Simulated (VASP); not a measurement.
Write the native input for VASP 6.6.1 that does the following.

| Quantity | Value |
| --- | --- |
| Task | single point |
| Functional | PBE |
| Potentials or basis | VASP PAW PBE potentials, release 64 (Li_sv, F) |
| Cutoff | 750 eV |
| k mesh | 10 × 10 × 10 |
| Occupations | gaussian, width 0.02 eV |
| Spin | no spin polarisation |
| Dipole correction | no |
| Further INCAR settings | ALGO = Normal; EDIFF = 1e-06; NBANDS = 12 |

The structure of LiF lies in POSCAR:

```
LiF
1.0
    0.0000000000      2.0930356375      2.0930356375
    2.0930356375      0.0000000000      2.0930356375
    2.0930356375      2.0930356375      0.0000000000
Li F
1 1
Direct
    0.0000000000      0.0000000000      0.0000000000
    0.5000000000      0.5000000000      0.5000000000
```

The input as run:

INCAR

```
SYSTEM = LiF
PREC = Accurate ; ENCUT = 750
EDIFF = 1E-6 ; ISMEAR = 0
SIGMA = 0.02 ; LREAL = .FALSE.
LASPH = .TRUE. ; NELM = 120
ALGO = Normal ; ISIF = 2
LWAVE = .FALSE. ; LCHARG = .FALSE.
GGA = PE ; NBANDS = 12
GGA_COMPAT = .FALSE.
```

KPOINTS

```
regular mesh
0
G
  10 10 10
  0 0 0
```

Potentials or basis: VASP PAW PBE potentials, release 64 (Li_sv, F).

Command:

```console
$ cat potpaw_PBE.64/Li_sv/POTCAR potpaw_PBE.64/F/POTCAR > POTCAR
$ mpirun -np 1 vasp_std > vasp.out
```

Results of the run:

* Pressure: -5.4 GPa
* Band gap on the k mesh: 8.12 eV

Caveat: the cell stands under tension.

Wall time 13 s on 1 thread of Intel(R) Xeon(R) Platinum 8259CL CPU @ 2.50GHz (Skylake/Cascade Lake), on a shared host, peak memory 0.15 GiB.
